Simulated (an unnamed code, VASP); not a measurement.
## One calculation of TiO2, two programs

File INCAR:

```
SYSTEM = TiO2
ALGO = Normal
EDIFF = 1E-6
EDIFFG = -0.02
ENCUT = 520
GGA = PE
IBRION = 2
ISIF = 2
ISMEAR = -1
KPAR = 2
LASPH = .TRUE.
LCHARG = .FALSE.
LREAL = .FALSE.
LWAVE = .FALSE.
NELM = 100
NSW = 80
PREC = Accurate
SIGMA = 0.02
```

File KPOINTS:

```
k-points
0
G
  5 4 4
  0 0 0
```

POSCAR

```
TiO2
1.0
    4.5150000000      0.0000000000      0.0000000000
    0.0000000000      5.4970000000      0.0000000000
    0.0000000000      0.0000000000      4.9390000000
Ti O
4 8
Direct
    0.0000000000      0.1710000000      0.2500000000
    0.5000000000      0.3290000000      0.7500000000
    0.0000000000      0.8290000000      0.7500000000
    0.5000000000      0.6710000000      0.2500000000
    0.2860000000      0.3760000000      0.4120000000
    0.2140000000      0.1240000000      0.9120000000
    0.7860000000      0.1240000000      0.5880000000
    0.7140000000      0.3760000000      0.0880000000
    0.7140000000      0.6240000000      0.5880000000
    0.7860000000      0.8760000000      0.0880000000
    0.2140000000      0.8760000000      0.4120000000
    0.2860000000      0.6240000000      0.9120000000
```

Input for the unnamed code:

```yaml
crystal:
  lattice:
    - [4.515, 0.0, 0.0]
    - [0.0, 5.497, 0.0]
    - [0.0, 0.0, 4.939]
  atoms:
    - { symbol: Ti, position: [0.0, 0.171, 0.25] }
    - { symbol: Ti, position: [0.5, 0.329, 0.75] }
    - { symbol: Ti, position: [0.0, 0.829, 0.75] }
    - { symbol: Ti, position: [0.5, 0.671, 0.25] }
    - { symbol: O, position: [0.286, 0.376, 0.412] }
    - { symbol: O, position: [0.214, 0.124, 0.912] }
    - { symbol: O, position: [0.786, 0.124, 0.588] }
    - { symbol: O, position: [0.714, 0.376, 0.088] }
    - { symbol: O, position: [0.714, 0.624, 0.588] }
    - { symbol: O, position: [0.786, 0.876, 0.088] }
    - { symbol: O, position: [0.214, 0.876, 0.412] }
    - { symbol: O, position: [0.286, 0.624, 0.912] }
kpoints:
  mp_grid: { grid: [5, 4, 4] }
scf:
  occupations: { method: fermi_dirac, width: 0.02 }
hamiltonian:
  xc: pbe
  pseudopotentials: { kind: paw, frozen_core: stored }
output:
  forces: true
  stress: true
  populations: true
  efg: { quadrupole_moments_barn: { Ti: 0.247, O: -0.02558 } }
relax:
  f_tol: 0.02
  max_steps: 60
```

Alike in both runs: task relaxation of the atoms; functional PBE; k mesh 5 × 4 × 4; occupations fermi-dirac, width 0.02 eV; no spin polarisation.

|  | VASP | unnamed code |
| --- | --- | --- |
| version | VASP 6.6.1 | unnamed code |
| potentials or method | VASP PAW PBE potentials, release 64 (Ti_sv, O) | plane-wave PAW, scalar-relativistic |
| plane-wave cutoff (eV) | 520 | 420 |
| valence electrons in the cell | 96 | 96 |

The unnamed code gave:

- gap on the k mesh at the Fermi level, each at its own relaxed structure (eV): 2.63

**Question.** Estimate VASP's values.

**Answer.** gap on the k mesh at the Fermi level, each at its own relaxed structure (eV): 2.60.

The unnamed code's warnings: stress scf threshold loose.

Run times:

|  | unnamed code | VASP |
| --- | --- | --- |
| wall time | 42 s | not given |
| run on | 1 thread | 2 cores (one MPI rank each) |
| processor | Intel Xeon Platinum 8259CL (Skylake/Cascade Lake) | Intel Xeon Platinum 8259CL (Skylake/Cascade Lake) |
| launch command | `dft run input.yaml --threads 1 --pin off --max-ram 3072MiB --backend cpu --events-out ev --progress --plain --runs-dir out` | `mpirun -np 2 vasp_std > vasp.out` |

Each time is that of a single run on a host shared with other jobs, which can slow it. The unnamed code's time covers its whole relaxation, of 5 steps. The unnamed code was a development build. These times show the scale of the cost.
